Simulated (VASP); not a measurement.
# Cu in VASP: a series of runs

Cu is run at these levels: PBE, LDA; tasks: single point.

Everything below comes from runs of VASP 6.6.1. Logs are shortened: lines on timing, memory, paths and dates and some standing lists are left out, and cuts for length are marked.

**1. The cell of the first run**

The typed cell holds 4 atoms: a = 2.531 Å, b = 2.531 Å, c = 8.262 Å, α = 90.00°, β = 90.00°, γ = 120.00°.

**2. Single point, PBE (atoms moved at random)**

INCAR reads:

```
PREC = Accurate
ENCUT = 520
EDIFF = 1E-7
ISMEAR = -1
SIGMA = 0.05
LREAL = False
LASPH = True
NELM = 80
ALGO = Fast
ISIF = 2
LWAVE = False
LCHARG = True
GGA = PE
LELF = True
LVHAR = True
NBANDS = 30
```

KPOINTS reads:

```
regular mesh
0
Gamma
  12 12 4
```

POSCAR reads:

```
Cu
1.0
    2.5307640267      0.0000000000      0.0000000000
   -1.2653820134      2.1917059381      0.0000000000
    0.0000000000      0.0000000000      8.2618150800
Cu
4
Direct
    0.6574250000      0.3354020000      0.7522340000
    0.0141580000      0.0171330000      0.5048960000
    0.3048360000      0.6480690000      0.2449550000
    0.0067850000      0.0163050000      0.0047270000
```

Potentials or basis: VASP PAW PBE potentials, release 64 (Cu).

The run is started by

```console
cat potpaw_PBE.64/Cu/POTCAR > POTCAR
mpirun -np 1 vasp_std > vasp.out
```

OUTCAR:

```text
PREC = Accurate
   ENCUT = 520
   EDIFF = 1E-7
   ISMEAR = -1
   LREAL = False
   LASPH = True
   NELM = 80
   ISIF = 2
   GGA = PE

 ion  position               nearest neighbor table
   1  0.657  0.335  0.752-   2 2.48   2 2.52   4 2.53   2 2.53   4 2.55   4 2.56
   2  0.014  0.017  0.505-   1 2.48   1 2.52   1 2.53   3 2.56   3 2.59   3 2.65
   3  0.305  0.648  0.245-   4 2.42   4 2.47   4 2.51   2 2.56   2 2.59   2 2.65
   4  0.007  0.016  0.005-   3 2.42   3 2.47   3 2.51   1 2.53   1 2.55   1 2.56

  LATTYP: Found a hexagonal cell.
 ALAT       =     2.5307640267
 C/A-ratio  =     3.2645537051

  Lattice vectors:

 A1 = (   2.5307640267,   0.0000000000,   0.0000000000)
 A2 = (  -1.2653820134,   2.1917059381,   0.0000000000)
 A3 = (   0.0000000000,   0.0000000000,   8.2618150800)

Analysis of symmetry for initial positions (statically):
=====================================================================
 Subroutine PRICEL returns:
 Original cell was already a primitive cell.

 Routine SETGRP: Setting up the symmetry group for a
 hexagonal supercell.

 Subroutine GETGRP returns: Found  1 space group operations
 (whereof  1 operations were pure point group operations)
 out of a pool of 24 trial point group operations.

The static configuration has the point symmetry C_1 .

Analysis of symmetry for dynamics (positions and initial velocities):
=====================================================================
 Subroutine PRICEL returns:
 Original cell was already a primitive cell.

 Routine SETGRP: Setting up the symmetry group for a
 hexagonal supercell.

 Subroutine GETGRP returns: Found  1 space group operations
 (whereof  1 operations were pure point group operations)
 out of a pool of 24 trial point group operations.

The dynamic configuration has the point symmetry C_1 .

 Subroutine INISYM returns: Found  1 space group operations
 (whereof  1 operations are pure point group operations),
 and found     1 'primitive' translations

----------------------------------------------------------------------------------------

                                     Primitive cell

  volume of cell :      45.8257

  direct lattice vectors                    reciprocal lattice vectors
     2.530764027  0.000000000  0.000000000     0.395137591  0.228132794  0.000000000
    -1.265382013  2.191705938  0.000000000     0.000000000  0.456265589  0.000000000
     0.000000000  0.000000000  8.261815080     0.000000000  0.000000000  0.121038778

  length of vectors
     2.530764027  2.530764027  8.261815080     0.456265589  0.456265589  0.121038778

  position of ions in fractional coordinates (direct lattice)
     0.657425000  0.335402000  0.752234000
     0.014158000  0.017133000  0.504896000
     0.304836000  0.648069000  0.244955000
     0.006785000  0.016305000  0.004727000

  ion indices of the primitive-cell ions
   primitive index   ion index
                 1           1
                 2           2
                 3           3
                 4           4

----------------------------------------------------------------------------------------

 KPOINTS: regular mesh

Automatic generation of k-mesh.
 Grid dimensions read from file:
 generate k-points for:   12   12    4

 Generating k-lattice:

  Cartesian coordinates                     Fractional coordinates (reciprocal lattice)
     0.032928133  0.019011066  0.000000000     0.083333333  0.000000000  0.000000000
     0.000000000  0.038022132  0.000000000     0.000000000  0.083333333  0.000000000
     0.000000000  0.000000000  0.030259694     0.000000000  0.000000000  0.250000000

  Length of vectors
     0.038022132  0.038022132  0.030259694

  Shift w.r.t. Gamma in fractional coordinates (k-lattice)
     0.000000000  0.000000000  0.000000000

 Subroutine IBZKPT returns following result:
 ===========================================

 Found    292 irreducible k-points:

 Following reciprocal coordinates:
            Coordinates               Weight
  0.000000  0.000000  0.000000      1.000000
  0.083333 -0.000000  0.000000      2.000000
  0.000000  0.083333  0.000000      2.000000
 -0.083333  0.083333  0.000000      2.000000
  0.166667 -0.000000  0.000000      2.000000
  0.000000  0.166667  0.000000      2.000000
[... 16 lines left out ...]
  0.166667  0.083333  0.000000      2.000000
 -0.083333  0.250000  0.000000      2.000000
 [... further k-points ...]
   k-points           NKPTS =    292   k-points in BZ     NKDIM =    292   number of bands    NBANDS=     30
   number of dos      NEDOS =    301   number of ions     NIONS =      4
   total plane-waves  NPLWV =  25600
   dimension x,y,z NGX =    20 NGY =   20 NGZ =   64
   dimension x,y,z NGXF=    40 NGYF=   40 NGZF=  128
   ions per type =               4
   NGX,Y,Z   is equivalent  to a cutoff of  13.14, 13.14, 12.88 a.u.
   NGXF,Y,Z  is equivalent  to a cutoff of  26.28, 26.28, 25.76 a.u.
 SYSTEM =  unknown system
   PREC   = accura    normal or accurate (medium, high low for compatibility)
   ISTART =      0    job   : 0-new  1-cont  2-samecut
   ICHARG =      2    charge: 1-file 2-atom 10-const
   ISPIN  =      1    spin polarized calculation?
   LNONCOLLINEAR =      F non collinear calculations
   LSORBIT =      F    spin-orbit coupling
   LASPH  =      T    aspherical Exc in radial PAW
   ENCUT  =  520.0 eV  38.22 Ry    6.18 a.u.   4.71  4.71 15.36*2*pi/ulx,y,z
   NELM   =     80;   NELMIN=  2; NELMDL= -5     # of ELM steps
   EDIFF  = 0.1E-06   stopping-criterion for ELM
   LREAL  =      F    real-space projection
   EDIFFG = 0.1E-05   stopping-criterion for IOM
   NSW    =      0    number of steps for IOM
   IBRION =     -1    ionic relax: 0-MD 1-quasi-New 2-CG
   NFREE  =      0    steps in history (QN), initial steepest desc. (CG)
   ISIF   =      2    stress and relaxation
   ISYM   =      2    0-nonsym 1-usesym 2-fastsym
   POTIM  = 0.5000    time-step for ionic-motion
   TEBEG  =    0.0;   TEEND  =   0.0 temperature during run
   PSTRESS=    0.0 pullay stress
   NELECT =      44.0000    total number of electrons
   NUPDOWN=      -1.0000    fix difference up-down
   EMIN   =  10.00;   EMAX   =-10.00  energy-range for DOS
   EFERMI =   0.00;   METHOD = LEGACY
   ISMEAR =    -1;   SIGMA  =   0.05  broadening in eV -4-tet -1-fermi 0-gaus
   EFERMI_NEDOS =   21; number of points for ismear=-14 and -15
   IALGO  =     68    algorithm
   IMIX   =      4    mixing-type and parameters
     AMIX     =   0.40;   BMIX     =  1.00
     AMIX_MAG =   1.60;   BMIX_MAG =  1.00
  volume/ion in A,a.u.               =      11.46        77.31
  Fermi-wavevector in a.u.,A,eV,Ry     =   1.615062  3.052025 35.489789  2.608426
  Thomas-Fermi vector in A             =   2.709870
   LORBIT       =      0    0 simple, 1 ext, 2 COOP (PROOUT), +10 PAW based schemes
   GGA     = PE    functional components
   LHFCALC =     F    Hartree Fock is set to
   AEXX    =    0.0000 exact exchange contribution
   IVDW    =     0    specifies the selected vdW correction
   LEPSILON=     F    determine dielectric tensor
   LRPA    =     F    only Hartree local field effects (RPA)
 non-spin polarized calculation
 RMM-DIIS sequential band-by-band and
  energy-cutoff  :      520.00
  volume of cell :       45.83
 maximum number of plane-waves:      1250
   NGX =  9   NGY =  9   NGZ = 31

 number of electron      44.0000007 magnetization

 Free energy of the ion-electron system (eV)
  ---------------------------------------------------
  ext. energy  EPLUGINS =         0.00000000
  ---------------------------------------------------
  free energy    TOTEN  =       -14.80167363 eV

  energy without entropy =      -14.78913436  energy(sigma->0) =      -14.79540399

 E-fermi :   7.8865     XC(G=0): -12.9010

 val. band max:        7.8826607527   @ k =  -0.1667   0.2500   0.5000
 cond. band min:       7.8960623452   @ k =   0.0000   0.5000   0.5000
 fundamental gap:      0.0134015925
 Fermi energy:         7.8864780306

 k-point     1 :       0.0000    0.0000    0.0000
  band No.  band energies     occupation
      1      -1.6218      2.00000
      2       0.4388      2.00000
      3       0.6608      2.00000
      4       2.7109      2.00000
      5       4.4945      2.00000
      6       4.6573      2.00000
[... 22 lines left out ...]
     29      30.1364      0.00000
     30      30.2891      0.00000

 k-point     2 :       0.0833   -0.0000    0.0000
  band No.  band energies     occupation
      1      -1.3927      2.00000
      2       0.6434      2.00000
      3       0.8637      2.00000
      4       2.8451      2.00000
      5       4.4124      2.00000
      6       4.5834      2.00000
[... 22 lines left out ...]
     29      28.1816      0.00000
     30      28.2572      0.00000

 k-point     3 :       0.0000    0.0833    0.0000
  band No.  band energies     occupation
      1      -1.3925      2.00000
      2       0.6437      2.00000
      3       0.8641      2.00000
      4       2.8463      2.00000
      5       4.4051      2.00000
      6       4.5784      2.00000
[... 22 lines left out ...]
     29      28.1982      0.00000
     30      28.2894      0.00000

 k-point     4 :      -0.0833    0.0833    0.0000
  band No.  band energies     occupation
      1      -1.3926      2.00000
      2       0.6435      2.00000
      3       0.8639      2.00000
      4       2.8457      2.00000
      5       4.4101      2.00000
      6       4.5824      2.00000
[... 616 lines left out ...]
     29      24.5563      0.00000
     30      26.1859      0.00000

 k-point    23 :       0.1667    0.0833    0.0000
  band No.  band energies     occupation
      1      -0.0761      2.00000
      2       1.7328      2.00000
      3       1.9380      2.00000
      4       3.4528      2.00000
      5       4.1380      2.00000
      6       4.2686      2.00000
[... 22 lines left out ...]
     29      22.6101      0.00000
     30      22.8852      0.00000

 k-point    24 :      -0.0833    0.2500    0.0000
  band No.  band energies     occupation
      1      -0.0746      2.00000
      2       1.7342      2.00000
      3       1.9396      2.00000
      4       3.4646      2.00000
      5       4.1246      2.00000
      6       4.2889      2.00000
[... 22 lines left out ...]
     29      22.6006      0.00000
     30      22.8853      0.00000

 [... further k-points ...]

------------------------ aborting loop because EDIFF is reached ----------------------------------------

  FORCE on cell =-STRESS in cart. coord.  units (eV):
  Direction    XX          YY          ZZ          XY          YZ          ZX
  --------------------------------------------------------------------------------------
  -------------------------------------------------------------------------------------
  Total        2.1426080      2.3334494      2.2617716     -0.0474389      0.0910044      0.0565267
  in kB       74.9107064     81.5829781     79.0769521     -1.6585780      3.1817310      1.9763081
  external PRESSURE =      78.5235455 kB  Pullay stress =       0.0000000 kB

 VOLUME and BASIS-vectors are now :
 -----------------------------------------------------------------------------
  energy-cutoff  :      520.00
  volume of cell :       45.83
      direct lattice vectors                 reciprocal lattice vectors
     2.530764027  0.000000000  0.000000000     0.395137591  0.228132794  0.000000000
    -1.265382013  2.191705938  0.000000000     0.000000000  0.456265589  0.000000000
     0.000000000  0.000000000  8.261815080     0.000000000  0.000000000  0.121038778

 POSITION                                       TOTAL-FORCE (eV/Angst)
 -----------------------------------------------------------------------------------
      1.23938      0.73510      6.21482         0.050668      0.043525      0.174678
      0.01415      0.03755      4.17136        -0.061664     -0.068774     -0.390393
     -0.04859      1.42038      2.02377         0.062445      0.132529      0.713930
     -0.00346      0.03574      0.03905        -0.051449     -0.107280     -0.498214
 -----------------------------------------------------------------------------------
    total drift:                               -0.000474     -0.000070      0.000206

  FREE ENERGIE OF THE ION-ELECTRON SYSTEM (eV)
  ---------------------------------------------------
  free  energy   TOTEN  =       -14.8016736314 eV

  energy  without entropy=      -14.7891343579  energy(sigma->0) =      -14.79540399
```

Wall time 8.1 min (1 thread of Intel Xeon Platinum 8259CL at 2.50GHz (Skylake/Cascade Lake), shared host); peak memory 0.38 GiB.

Results:

* Free energy: -14.8017 eV
* Pressure: 7.9 GPa
* Largest force: 0.729 eV/Å
* Band gap on the k mesh: zero (bands 22 and 23 overlap by 5.20 eV)

Forces on the atoms (eV/Å):
```
Cu   0.051  0.044  0.175
Cu  -0.062 -0.069 -0.390
Cu   0.062  0.133  0.714
Cu  -0.051 -0.107 -0.498
```

Caveat: the cell differs from its parent crystal (atoms moved at random); the cell stands under pressure.

**3. Single point, LDA**

INCAR reads:

```
SYSTEM = Cu
PREC     = Accurate       ! precision mode
ENCUT    = 820            ! plane-wave cutoff, eV
EDIFF    = 1E-6           ! SCF threshold, eV
ISMEAR   = -1             ! smearing method
SIGMA    = 0.05           ! smearing width, eV
LREAL    = .FALSE.        ! projectors in reciprocal space
LASPH    = .TRUE.         ! aspherical terms in the spheres
NELM     = 120            ! most SCF steps
ALGO     = Normal         ! electronic algorithm
ISIF     = 2              ! what is computed and relaxed
LWAVE    = .FALSE.        ! write WAVECAR
LCHARG   = .FALSE.        ! write CHGCAR
NBANDS   = 46             ! bands
GGA_COMPAT= .FALSE.
```

KPOINTS reads:

```
regular mesh
0
G
  12 12 4
  0 0 0
```

POSCAR reads:

```
Cu
1.0
    2.5307640267      0.0000000000      0.0000000000
   -1.2653820134      2.1917059381      0.0000000000
    0.0000000000      0.0000000000      8.2618150800
Cu
4
Direct
    0.6666666667      0.3333333333      0.7500000000
    0.0000000000      0.0000000000      0.5000000000
    0.3333333333      0.6666666667      0.2500000000
    0.0000000000      0.0000000000      0.0000000000
```

Potentials or basis: VASP PAW LDA potentials, release 64 (Cu_sv_GW).

The run is started by

```console
cat potpaw_LDA.64/Cu_sv_GW/POTCAR > POTCAR
mpirun -np 1 vasp_std > vasp.out
```

Run time: 6.3 min. Hardware: 1 thread of Intel Xeon Platinum 8259CL at 2.50GHz (Skylake/Cascade Lake), shared host; peak memory 0.3 GiB.

Results (log left out):

```
Free energy            : -19.3653 eV
Pressure               : -9.7 GPa
Band gap on the k mesh : zero (bands 38 and 39 overlap by 5.24 eV)
```

Stress tensor (GPa, compression positive):
```
 -9.57   0.00   0.00
  0.00  -9.57   0.00
  0.00   0.00 -10.09
```

Levels at points of the mesh, in eV from the Fermi level:
| k point | band 36 | band 37 | band 38 | band 39 | band 40 | band 41 |
| --- | --- | --- | --- | --- | --- | --- |
| (0.00, 0.00, 0.00) | -1.91 | -1.91 | -1.60 | -1.60 | -1.02 | 3.97 |
| (0.50, 0.00, 0.00) | -1.44 | -0.60 | 0.42 | 1.06 | 1.62 | 4.78 |
| (0.00, 0.00, 0.50) | -2.21 | -1.73 | -1.73 | -1.73 | -1.73 | 7.13 |
| (0.50, 0.00, 0.50) | -1.47 | 0.11 | 0.11 | 1.43 | 1.43 | 5.28 |

Caveat: the cell stands under tension.

The gap in the log of VASP goes by the Fermi energy; the results here count the filled bands.